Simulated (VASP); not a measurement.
# SnSe (I4/mmm) in VASP: a series of runs, part 2 of 4

VASP 6.6.1.

## Step 4: Electric field gradients, PBEsol (zz strain of +2 %)

File INCAR:

```
SYSTEM = SnSe
ALGO = Normal ; EDIFF = 1E-8
ENCUT = 400 ; GGA = PS
GGA_COMPAT = .FALSE. ; ISIF = 2
ISMEAR = -1 ; LASPH = .TRUE.
LCHARG = .FALSE. ; LEFG = .TRUE.
LREAL = .FALSE. ; LWAVE = .FALSE.
NBANDS = 17 ; NELM = 120
PREC = Accurate ; SIGMA = 0.01
```

File KPOINTS:

```
k-points
0
G
  7 7 7
  0 0 0
```

File POSCAR:

```
SnSe
1.0
    0.0000000000      3.0100000000      3.0702000000
    3.0100000000      0.0000000000      3.0702000000
    3.0100000000      3.0100000000      0.0000000000
Sn Se
1 1
Direct
    0.0000000000      0.0000000000      0.0000000000
    0.5000000000      0.5000000000      0.5000000000
```

Potentials or basis: VASP PAW PBE potentials, release 64 (Sn_d, Se).

The run is started by

```
$ cat potpaw_PBE.64/Sn_d/POTCAR potpaw_PBE.64/Se/POTCAR > POTCAR
$ mpirun -np 1 vasp_std > vasp.out
```

OUTCAR:

```text
SYSTEM = SnSe
   EDIFF = 1E-8
   ENCUT = 400
   GGA = PS
   ISIF = 2
   ISMEAR = -1
   LASPH = .TRUE.
   LREAL = .FALSE.
   NELM = 120
   PREC = Accurate

 ion  position               nearest neighbor table
   1  0.000  0.000  0.000-   2 3.01   2 3.01   2 3.01   2 3.01   2 3.07   2 3.07
   2  0.500  0.500  0.500-   1 3.01   1 3.01   1 3.01   1 3.01   1 3.07   1 3.07

  LATTYP: Found a body centered tetragonal cell.
 ALAT       =     4.2567828227
 C/A-ratio  =     1.4424978336

  Lattice vectors:

 A1 = (  -3.0100000000,   0.0000000000,   3.0702000000)
 A2 = (   3.0100000000,   0.0000000000,   3.0702000000)
 A3 = (   0.0000000000,   3.0100000000,  -3.0702000000)

Analysis of symmetry for initial positions (statically):
=====================================================================
 Subroutine PRICEL returns:
 Original cell was already a primitive cell.

 Routine SETGRP: Setting up the symmetry group for a
 body centered tetragonal supercell.

 Subroutine GETGRP returns: Found 16 space group operations
 (whereof 16 operations were pure point group operations)
 out of a pool of 16 trial point group operations.

The static configuration has the point symmetry D_4h.

Analysis of symmetry for dynamics (positions and initial velocities):
=====================================================================
 Subroutine PRICEL returns:
 Original cell was already a primitive cell.

 Routine SETGRP: Setting up the symmetry group for a
 body centered tetragonal supercell.

 Subroutine GETGRP returns: Found 16 space group operations
 (whereof 16 operations were pure point group operations)
 out of a pool of 16 trial point group operations.

The dynamic configuration has the point symmetry D_4h.

[... 149 lines left out ...]
 fundamental gap:      0.6701811633
 Fermi energy:         5.4425316444

 k-point     1 :       0.0000    0.0000    0.0000
  band No.  band energies     occupation
      1     -16.2700      2.00000
      2     -16.2686      2.00000
      3     -16.2686      2.00000
      4     -16.2626      2.00000
      5     -16.2606      2.00000
      6      -8.5207      2.00000
[... 457 lines left out ...]
      4     -16.2577      2.00000
      5     -16.2552      2.00000
      6      -7.5081      2.00000
[... 9 lines left out ...]
     16      15.2073      0.00000
     17      16.7061      0.00000

 [... further k-points ...]
[... 5 lines left out ...]
  --------------------------------------------------------------------------------------
  -------------------------------------------------------------------------------------
  Total       -0.7265528     -0.7265528     -1.4120037      0.0000000      0.0000000      0.0000000
  in kB      -20.9241639    -20.9241639    -40.6646244      0.0000000      0.0000000      0.0000000
  external PRESSURE =     -27.5043174 kB  Pullay stress =       0.0000000 kB

 VOLUME and BASIS-vectors are now :
 -----------------------------------------------------------------------------
  energy-cutoff  :      400.00
  volume of cell :       55.63
      direct lattice vectors                 reciprocal lattice vectors
     0.000000000  3.010000000  3.070200000    -0.166112957  0.166112957  0.162855840
     3.010000000  0.000000000  3.070200000     0.166112957 -0.166112957  0.162855840
     3.010000000  3.010000000  0.000000000     0.166112957  0.166112957 -0.162855840

 POSITION                                       TOTAL-FORCE (eV/Angst)
 -----------------------------------------------------------------------------------
      0.00000      0.00000      0.00000         0.000000     -0.000000      0.000000
      3.01000      3.01000      3.07020         0.000000      0.000000     -0.000000
 -----------------------------------------------------------------------------------
    total drift:                               -0.000000      0.000000      0.000000

  FREE ENERGIE OF THE ION-ELECTRON SYSTEM (eV)
  ---------------------------------------------------
  free  energy   TOTEN  =        -8.9532972088 eV

  energy  without entropy=       -8.9532972088  energy(sigma->0) =       -8.95329721

 Electric field gradients (V/A^2)
---------------------------------------------------------------------
 ion       V_xx      V_yy      V_zz      V_xy      V_xz      V_yz
---------------------------------------------------------------------
   1     -13.214   -13.214    26.428     0.001     0.000     0.000
   2      -1.315    -1.315     2.631    -0.000     0.000     0.000
---------------------------------------------------------------------

 Electric field gradients after diagonalization (V/A^2)
 (convention: |V_zz| > |V_xx| > |V_yy|)
----------------------------------------------------------------------
 ion       V_xx      V_yy      V_zz     asymmetry (V_yy - V_xx)/ V_zz
----------------------------------------------------------------------
   1     -13.216   -13.213    26.428       0.000
   2      -1.315    -1.315     2.631       0.000
----------------------------------------------------------------------

           NMR quadrupolar parameters

 Cq : quadrupolar parameter    Cq=e*Q*V_zz/h
 eta: asymmetry parameters     (V_yy - V_xx)/ V_zz
 Q  : nuclear electric quadrupole moment in mb (millibarn)
----------------------------------------------------------------------
 ion       Cq(MHz)       eta       Q (mb)
----------------------------------------------------------------------
   1       0.064       0.000       1.000
   2       0.006       0.000       1.000
----------------------------------------------------------------------
```

OSZICAR:

```text
N       E                     dE             d eps       ncg     rms          rms(c)
DAV:   1     0.120357176155E+03    0.12036E+03   -0.85054E+03  1403   0.121E+03
DAV:   2     0.221685780080E+01   -0.11814E+03   -0.11429E+03  1466   0.308E+02
DAV:   3    -0.886394016109E+01   -0.11081E+02   -0.10977E+02  1643   0.884E+01
DAV:   4    -0.913042659565E+01   -0.26649E+00   -0.26627E+00  1610   0.147E+01
DAV:   5    -0.913784055083E+01   -0.74140E-02   -0.74134E-02  1913   0.235E+00    0.293E+00
DAV:   6    -0.895722148378E+01    0.18062E+00   -0.45030E-01  2022   0.422E+00    0.172E+00
DAV:   7    -0.895336431020E+01    0.38572E-02   -0.70523E-02  1595   0.127E+00    0.847E-01
DAV:   8    -0.895347448786E+01   -0.11018E-03   -0.73873E-03  1714   0.718E-01    0.100E-01
DAV:   9    -0.895326722788E+01    0.20726E-03   -0.13578E-03  1993   0.265E-01    0.453E-02
DAV:  10    -0.895329550165E+01   -0.28274E-04   -0.11647E-04  1578   0.685E-02    0.871E-03
DAV:  11    -0.895329720838E+01   -0.17067E-05   -0.63673E-06  1847   0.192E-02    0.200E-03
DAV:  12    -0.895329725843E+01   -0.50046E-07   -0.24126E-07  1795   0.604E-03    0.567E-04
DAV:  13    -0.895329723222E+01    0.26207E-07   -0.21737E-08  1490   0.999E-04    0.249E-04
DAV:  14    -0.895329719934E+01    0.32875E-07   -0.83961E-09  1230   0.122E-03    0.770E-05
DAV:  15    -0.895329721056E+01   -0.11213E-07   -0.10010E-09   808   0.393E-04    0.421E-05
DAV:  16    -0.895329720877E+01    0.17917E-08   -0.34465E-10   801   0.259E-04
   1 F= -.89532972E+01 E0= -.89532972E+01  d E =-.111260E-13
```

stdout:

```text
POSCAR found type information on POSCAR SnSe
 POSCAR found :  2 types and       2 ions
 scaLAPACK will be used
 -----------------------------------------------------------------------------
|                                                                             |
|                                                                             |
|     You enforced a specific xc type in the INCAR file but a different       |
|     I HOPE YOU KNOW WHAT YOU ARE DOING!                                     |
|                                                                             |
 -----------------------------------------------------------------------------

 LDA part: xc-table for (Slater+PW92), standard interpolation
 POSCAR, INCAR and KPOINTS ok, starting setup
 FFT: planning ... GRIDC
 FFT: planning ... GRID_SOFT
 FFT: planning ... GRID
 WAVECAR not read
 entering main loop
ion   1

ion   2
```

Run time: 52 s. Hardware: 1 thread of Intel Xeon 8259CL, shared host; peak memory 0.17 GiB.

What came out:

```
Free energy                             : -8.9533 eV
Pressure                                : -2.8 GPa
Band gap on the k mesh                  : 0.67 eV (least direct gap 0.70 eV)
Largest electric field gradient by atom : Sn +26.4; Se +2.6 V/Å²
```

Stress tensor (GPa, compression positive):
```
-2.09  0.00  0.00
 0.00 -2.09  0.00
 0.00  0.00 -4.07
```

Electric field gradients, principal values (V/Å²):
| atom | least | middle | greatest (by size) |
| --- | --- | --- | --- |
| 1 Sn | -13.213 | -13.216 | 26.428 |
| 2 Se | -1.315 | -1.315 | 2.631 |

Caveat: the cell differs from its parent crystal (zz strain of +2 %); semilocal functionals underestimate gaps, and a narrow one can read as zero; without QUAD_EFG the Cq values of the log hold for a quadrupole moment of 1 mb, not for the nuclei; the PAW data sets were made with another functional, which shifts forces and pressure a little; spin-orbit coupling is left out, which moves the levels of the heavy elements.

[end of part 2 of 4]
